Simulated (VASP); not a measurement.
Runs of VASP 6.6.1 on KCaCl3. The structure is that of space group P4/mmm (No. 123), or close to it. The cells are those of the table. 

| cell | gap on the mesh (eV) | pressure (GPa) |
| --- | --- | --- |
| a = 4.962, b = 4.962, c = 5.825 Å, 5 atoms | (a) | 1.2 |
| a = 5.825, b = 5.825, c = 4.962 Å, 5 atoms | 4.14 | -2.5 |
| a = 5.178, b = 5.178, c = 5.825 Å, 5 atoms | 4.20 | -1.8 |
| a = 5.394, b = 5.394, c = 5.825 Å, 5 atoms | (b) | -3.6 |
| a = 4.962, b = 4.962, c = 5.394 Å, 5 atoms | 4.54 | 2.8 |
| a = 5.394, b = 5.394, c = 4.962 Å, 5 atoms | 4.48 | -0.2 |
| a = 4.962, b = 4.962, c = 5.609 Å, 5 atoms | (c) | 1.8 |

Alike in all rows: task single point; level LDA; potentials or basis VASP PAW LDA potentials, release 64 (K_sv, Ca_sv, Cl); no spin polarisation; k mesh 4 × 4 × 4; cutoff (eV) 520; smearing gaussian 0.05 eV.

Fill in the values left out.

(a) 4.22; (b) 4.13; (c) 4.38.

Caveats: the stress differs along the axes, from -4 to 4 GPa (at least some runs); the stress differs along the axes, from -5 to 2 GPa (at least some runs); the cell stands under tension (at least some runs); the stress differs along the axes, from -1 to 5 GPa (at least some runs); the stress differs along the axes, from -2 to 4 GPa (at least some runs); the stress differs along the axes, from -3 to 4 GPa (at least some runs).

A k mesh can miss the band edges.

Cost: 7 timed runs behind this (LDA single point; inputs of 5 atoms) took 23 to 60 s of wall time each (median 34 s), on one MPI rank of Intel Xeon 8481C. Launch command: `mpirun -np 1 vasp_std > vasp.out`. The hosts were shared with other jobs, which can slow a run.
